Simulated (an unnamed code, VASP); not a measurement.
One calculation of MoSe2, two programs

The input INCAR:

```
PREC = Accurate
ENCUT = 520
EDIFF = 1E-6
ISMEAR = 0
SIGMA = 0.05
LREAL = Auto
LASPH = True
NELM = 60
ALGO = Normal
ISIF = 2
LWAVE = False
LCHARG = False
LDIPOL = True
IDIPOL = 3
DIPOL = 0.5 0.5 0.500
GGA = PS
NBANDS = 107
KPAR = 4
```

The input KPOINTS:

```
Automatic mesh
0
Gamma
  5 4 1
```

Contents of POSCAR:

```
MoSe2
1.0
    5.6673725651      0.0000000000      0.0000000000
    1.8891241884      6.5652401496      0.0000000000
    0.0000000000      0.0000000000     24.8161772282
Mo Se
7 14
Direct
    0.8331692701      0.0004921898      0.3022222130
    0.3331692701      0.0004921898      0.3681481420
    0.8331692701      0.0004921898      0.4340740710
    0.3331692701      0.0004921898      0.5000000000
    0.8331692701      0.0004921898      0.5659259290
    0.3331692701      0.0004921898      0.6318518580
    0.8331692701      0.0004921898      0.6977777870
    0.2509601332      0.7471196005      0.3022222130
    0.0821039301      0.2536882098      0.3022222130
    0.7509601332      0.7471196005      0.3681481420
    0.5821039301      0.2536882098      0.3681481420
    0.2509601332      0.7471196005      0.4340740710
    0.0821039301      0.2536882098      0.4340740710
    0.7509601332      0.7471196005      0.5000000000
    0.5821039301      0.2536882098      0.5000000000
    0.2509601332      0.7471196005      0.5659259290
    0.0821039301      0.2536882098      0.5659259290
    0.7509601332      0.7471196005      0.6318518580
    0.5821039301      0.2536882098      0.6318518580
    0.2509601332      0.7471196005      0.6977777870
    0.0821039301      0.2536882098      0.6977777870
```

Input for the unnamed code:

```yaml
crystal:
  lattice:
    - [5.6673725651, 0.0, 0.0]
    - [1.8891241884, 6.5652401496, 0.0]
    - [0.0, 0.0, 24.8161772282]
  atoms:
    - { symbol: Mo, position: [0.8331692701, 0.0004921898, 0.302222213] }
    - { symbol: Se, position: [0.2509601332, 0.7471196005, 0.302222213] }
    - { symbol: Se, position: [0.0821039301, 0.2536882098, 0.302222213] }
    - { symbol: Mo, position: [0.3331692701, 0.0004921898, 0.368148142] }
    - { symbol: Se, position: [0.7509601332, 0.7471196005, 0.368148142] }
    - { symbol: Se, position: [0.5821039301, 0.2536882098, 0.368148142] }
    - { symbol: Mo, position: [0.8331692701, 0.0004921898, 0.434074071] }
    - { symbol: Se, position: [0.2509601332, 0.7471196005, 0.434074071] }
    - { symbol: Se, position: [0.0821039301, 0.2536882098, 0.434074071] }
    - { symbol: Mo, position: [0.3331692701, 0.0004921898, 0.5] }
    - { symbol: Se, position: [0.7509601332, 0.7471196005, 0.5] }
    - { symbol: Se, position: [0.5821039301, 0.2536882098, 0.5] }
    - { symbol: Mo, position: [0.8331692701, 0.0004921898, 0.565925929] }
    - { symbol: Se, position: [0.2509601332, 0.7471196005, 0.565925929] }
    - { symbol: Se, position: [0.0821039301, 0.2536882098, 0.565925929] }
    - { symbol: Mo, position: [0.3331692701, 0.0004921898, 0.631851858] }
    - { symbol: Se, position: [0.7509601332, 0.7471196005, 0.631851858] }
    - { symbol: Se, position: [0.5821039301, 0.2536882098, 0.631851858] }
    - { symbol: Mo, position: [0.8331692701, 0.0004921898, 0.697777787] }
    - { symbol: Se, position: [0.2509601332, 0.7471196005, 0.697777787] }
    - { symbol: Se, position: [0.0821039301, 0.2536882098, 0.697777787] }
basis:
  ecutwfc: 420
kpoints:
  mp_grid: { grid: [5, 4, 1] }
hamiltonian:
  xc: pbesol
scf:
  occupations: { method: gaussian, width: 0.05 }
output:
  forces: true
  stress: true
  eigenvalues: true
  write_density: true
  write_potential: true
  elf: true
  volumetric_format: npy
efield:
  axis: 3
  dipole_correction: true
  ramp_width: 0.04
```

Alike in both runs: task single point; functional PBEsol; k mesh 5 × 4 × 1; occupations gaussian, width 0.05 eV; no spin polarisation.

|  | VASP | unnamed code |
| --- | --- | --- |
| version | VASP 6.6.1 | unnamed code |
| potentials or method | VASP PAW PBE potentials, release 64 (Mo_sv, Se), cutoff 520 eV | scalar-relativistic, plane waves, PAW |
| valence electrons in the cell | 182 | 322 |

```tsv
	VASP	unnamed code	unnamed code less VASP
gap on the k mesh at the Fermi level (eV)	0.12	0.12	0.000
least direct gap on the mesh (eV)	0.17	0.17	+0.001
rms of the force components (eV/Å)	0.485	0.492	+0.0064
```

VASP's potentials were made for PBE, not for PBEsol. VASP's potentials hold 182 valence electrons a cell and the unnamed code's 322, so a difference there can come from the potentials and not from the codes. The unnamed code's warnings: xc potential rough in thin density.

Cost of the runs:

|  | unnamed code | VASP |
| --- | --- | --- |
| wall time | 93 s | not given |
| run on | 4 threads | 4 cores (one MPI rank each) |
| processor | Arm Neoverse V2 | virtual AMD Turin |
| launch command | `dft run input.yaml --threads 4 --pin off --max-ram 10240MiB --backend cpu --events-out ev --progress --plain --runs-dir out` | `mpirun -np 4 vasp_std > vasp.out` |

Each run was timed once on a shared host, so it is rough. A time includes anything else that the run computed. The unnamed code was a development build. These times show the scale of the cost.
